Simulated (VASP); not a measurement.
A run of VASP 6.6.1 is set up as follows.

File INCAR:

```
ALGO = Normal ; EDIFF = 1E-6
EDIFFG = -0.01 ; ENCUT = 600
GGA = PS ; IBRION = 2
ISIF = 3 ; ISMEAR = 0
LASPH = True ; LCHARG = False
LREAL = False ; LWAVE = False
NELM = 60 ; NSW = 100
PREC = Accurate ; SIGMA = 0.1
```

The input KPOINTS:

```
k-points
0
Gamma
  18 18 18
```

Contents of POSCAR:

```
S
1.0
    0.0000000000      2.8296528682      2.8296528682
    2.8296528682      0.0000000000      2.8296528682
    2.8296528682      2.8296528682      0.0000000000
S
2
Direct
    0.0000000000      0.0000000000      0.0000000000
    0.2500000000      0.2500000000      0.2500000000
```

Potentials or basis: VASP PAW PBE potentials, release 64 (S).

Command:

```bash
$ cat potpaw_PBE.64/S/POTCAR > POTCAR
$ mpirun -np 1 vasp_std > vasp.out
```

Problem. What does it give for the relaxed cell?

Solution. a = 4.019 Å, b = 4.019 Å, c = 4.019 Å, α = 60.00°, β = 60.00°, γ = 60.00°.

Problem. What does it give for the space group after relaxing (to 0.1 Å)?

Solution. Fd-3m (No. 227).

Final structure:
```yaml
crystal:
  lattice:
    - [0.00000, 2.84194, 2.84194]
    - [2.84194, 0.00000, 2.84194]
    - [2.84194, 2.84194, 0.00000]
  atoms:
    - { symbol: S, position: [0.00000, 0.00000, 0.00000] }
    - { symbol: S, position: [0.25000, 0.25000, 0.25000] }
```

The PBEsol cell relaxation behind this (2 atoms in its input) took 34 s (wall time) on one MPI rank of Intel Xeon 6975P-C (Granite Rapids). The host was shared with other jobs.
